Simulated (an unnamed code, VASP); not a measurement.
**GeN in VASP and in the unnamed code**

```
CELL_PARAMETERS angstrom
2.68367 0.00000 0.00000
-1.34184 2.32413 0.00000
0.00000 0.00000 4.61486
ATOMIC_POSITIONS crystal
Ge 0.66667 0.33333 0.75000
Ge 0.33333 0.66667 0.25000
N 0.00000 0.00000 0.00000
N 0.00000 0.00000 0.50000
```

Alike in both runs: task relaxation of cell and atoms; functional PBEsol; k mesh 12 × 12 × 4; occupations gaussian, width 0.1 eV; no spin polarisation.

|  | VASP | unnamed code |
| --- | --- | --- |
| version | VASP 6.6.1 | unnamed code |
| potentials or method | VASP PAW PBE potentials, release 64 (Ge_d, N), cutoff 600 eV | scalar-relativistic, plane waves, PAW |
| valence electrons in the cell | 38 | 38 |

The unnamed code gave:

| Property | Result |
| --- | --- |
| gap on the k mesh at the Fermi level, each at its own relaxed structure (eV) | none |
| relaxed volume (Å³/atom) | 10.66 |
| relaxed cell length with the largest relative difference (Å) | 2.986 |

What did VASP give for the same quantities?

gap on the k mesh at the Fermi level, each at its own relaxed structure (eV): none; relaxed volume (Å³/atom): 10.58; relaxed cell length with the largest relative difference (Å): 2.979.

VASP's potentials were made for PBE, not for PBEsol. A gap of «none» marks a metal or a gap that the smearing closes. The unnamed code's warnings: structure snapped to symmetry.

Noted on VASP's run: the volume moved by over 15 %.

How long it took:

|  | VASP | unnamed code |
| --- | --- | --- |
| wall time | not given | 30 s |
| run on | 1 core | 1 thread |
| processor | Intel Xeon 6975P-C | AMD EPYC 7R43 (Zen 3) |
| launch command | `mpirun -np 1 vasp_std > vasp.out` | `dft run input.yaml --threads 1 --pin off --max-ram 2560MiB --backend cpu --events-out ev --progress --plain --runs-dir out` |

Each time is that of a single run on a shared host, so it is rough. The unnamed code's time covers its whole relaxation, of 11 steps. The unnamed code was a development build. These times show the scale of the cost.
